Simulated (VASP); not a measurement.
A run of VASP 6.6.1 is set up as follows.

File INCAR:

```
SYSTEM = Mo
PREC     = Accurate       ! precision mode
ENCUT    = 400            ! plane-wave cutoff, eV
EDIFF    = 1E-6           ! SCF threshold, eV
ISMEAR   = 0              ! smearing method
SIGMA    = 0.005          ! smearing width, eV
LREAL    = .FALSE.        ! projectors in reciprocal space
LASPH    = .TRUE.         ! aspherical terms in the spheres
NELM     = 200            ! most SCF steps
ALGO     = Normal         ! electronic algorithm
ISIF     = 2              ! what is computed and relaxed
LWAVE    = .FALSE.        ! write WAVECAR
LCHARG   = .FALSE.        ! write CHGCAR
ISPIN    = 2              ! spin polarisation
MAGMOM   = 6              ! initial moments
LORBIT   = 11             ! projections on sites
LMAXMIX  = 4              ! l up to which the mixer works
GGA      = PE             ! functional
NBANDS   = 17             ! bands
ISYM     = 0            
GGA_COMPAT= .FALSE.      
NELMDL   = -8
```

File KPOINTS:

```
Automatic mesh
0
G
  1 1 1
  0 0 0
```

POSCAR

```
Mo
1.0
   15.0000000000      0.0000000000      0.0000000000
    0.0000000000     15.5000000000      0.0000000000
    0.0000000000      0.0000000000     16.0000000000
Mo
1
Direct
    0.5000000000      0.5000000000      0.5000000000
```

Potentials or basis: VASP PAW PBE potentials, release 64 (Mo_sv).

Command:

```sh
$ cat potpaw_PBE.64/Mo_sv/POTCAR > POTCAR
$ mpirun -np 1 vasp_gam > vasp.out
```

Task: Estimate the net moment.

Result: 6.00 μB per cell.

Task: Estimate the gap between the frontier levels.

Result: 2.90 eV.

Cost: the PBE single point behind this took 9.6 min on one MPI rank of Intel Xeon 8481C. The host was shared with other jobs.
